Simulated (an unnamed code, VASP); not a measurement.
One calculation of SiC, two programs

Contents of INCAR:

```
ALGO = Normal
DIPOL = 0.5 0.5 0.605
EDIFF = 1E-6
ENCUT = 520
GGA = PE
GGA_COMPAT = False
IDIPOL = 3
ISIF = 2
ISMEAR = 0
IVDW = 12
LASPH = True
LCHARG = False
LDIPOL = True
LREAL = False
LWAVE = False
NBANDS = 11
NELM = 120
NELMDL = -8
PREC = Accurate
SIGMA = 0.04
```

KPOINTS

```
k-points
0
Gamma
  12 12 1
```

The input POSCAR:

```
SiC
1.0
    3.0912746527      0.0000000000      0.0000000000
   -1.5456373264      2.6771223793      0.0000000000
    0.0000000000      0.0000000000     18.2000000000
Si C
1 1
Direct
    0.0000000000      0.0000000000      0.6050401562
    0.6666666667      0.3333333333      0.6053179483
```

Input for the unnamed code:

```yaml
crystal:
  lattice:
    - [3.0912746527, 0.0, 0.0]
    - [-1.5456373264, 2.6771223793, 0.0]
    - [0.0, 0.0, 18.2]
  atoms:
    - { symbol: Si, position: [0.0, 0.0, 0.6050401562] }
    - { symbol: C, position: [0.6666666667, 0.3333333333, 0.6053179483] }
basis:
  ecutwfc: 420
kpoints:
  mp_grid: { grid: [12, 12, 1] }
hamiltonian:
  xc: pbe
  dispersion: d3bj
  pseudopotentials: { kind: paw, paw: { folder: soft_1 } }
scf:
  occupations: { method: gaussian, width: 0.04 }
  n_extra_bands: 6
  max_iter: 160
output:
  forces: true
  eigenvalues: true
  write_density: true
  write_potential: true
  elf: true
  volumetric_format: npy
efield:
  axis: 3
  dipole_correction: true
```

Alike in both runs: task single point; functional PBE; dispersion D3(BJ); k mesh 12 × 12 × 1; occupations gaussian, width 0.04 eV; no spin polarisation.

```csv
,VASP,unnamed code
version,VASP 6.6.1,unnamed code
potentials or method,"VASP PAW PBE potentials, release 64 (Si, C), cutoff 520 eV","scalar-relativistic, plane waves, PAW"
valence electrons in the cell,8,8
```

```csv
,VASP,unnamed code,unnamed code less VASP
gap on the k mesh at the Fermi level (eV),2.55,2.55,+0.008
least direct gap on the mesh (eV),2.57,2.57,+0.008
rms of the force components (eV/Å),0.016,0.016,-0.0001
```

Atom by atom the forces differ by 0.000 eV/Å (rms over components). The unnamed code's warnings: xc potential rough in thin density.

Run times:

|  | unnamed code | VASP |
| --- | --- | --- |
| wall time | 1.9 s | not given |
| run on | 2 threads | 1 core |
| processor | Intel Xeon 6975P-C (Granite Rapids) | Intel Xeon 8259CL |
| launch command | `dft run input.yaml --threads 2 --pin off --max-ram 5120MiB --backend cpu --events-out ev --progress --plain --runs-dir out` | `mpirun -np 1 vasp_std > vasp.out` |

Each run was timed once on a shared host, so it is rough. A time includes anything else that the run computed. The unnamed code was a development build. These times show the scale of the cost.
